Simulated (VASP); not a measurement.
Runs of VASP 6.6.1 on CsI. The structure is cubic, space group Fm-3m (No. 225). Conventional cell: a = 7.786 Å, b = 7.786 Å, c = 7.786 Å, α = 90.00°, β = 90.00°, γ = 90.00°. Within 5.1 Å of Cs (site symmetry m-3m) lie 6 I at 3.89 Å. I (site symmetry m-3m) has 6 Cs at 3.89 Å within 5.1 Å. 

```tsv
level	potentials or basis	spin	k mesh	cutoff (eV)	gap on the mesh (eV)	pressure (GPa)
LDA	VASP PAW LDA potentials, release 64 (Cs_sv, I)	off	4 × 4 × 4	500	(a)	-1.2
PBE	VASP PAW PBE potentials, release 64 (Cs_sv, I)	non-collinear, zero start, SOC	4 × 4 × 4	500	-	0.3
r2SCAN	VASP PAW PBE potentials, release 64 (Cs_sv, I)	off	6 × 6 × 6	550	4.46	0.0
r2SCAN	VASP PAW PBE potentials, release 64 (Cs_sv, I)	off	4 × 4 × 4	550	4.46	0.0
```

Alike in all rows: task single point; cell as given; smearing gaussian 0.01 eV.

Problem. Estimate the missing entries.

Solution. (a) 3.56.

Caveats: the structure was generated, so it needn't be the stable form of CsI; spin-orbit coupling is left out, which moves the levels of the heavy elements (at least some runs); the PAW data sets were made with another functional, which shifts forces and pressure a little (at least some runs).

A k mesh can miss the band edges, and rows without SOC leave out spin-orbit coupling on Cs, I.

Wall times with 2 atoms in the input: LDA single point, 6.6 s; PBE single point with spin-orbit coupling, 50 s; r2SCAN single point (2 runs), 50 to 66 s each. They ran on one MPI rank of Intel Xeon 6975P-C (Granite Rapids). Launch command of the longest: `mpirun -np 1 vasp_std > vasp.out`. The times give a sense of scale, and aren't a controlled comparison. The hosts were shared with other jobs, which can slow a run.
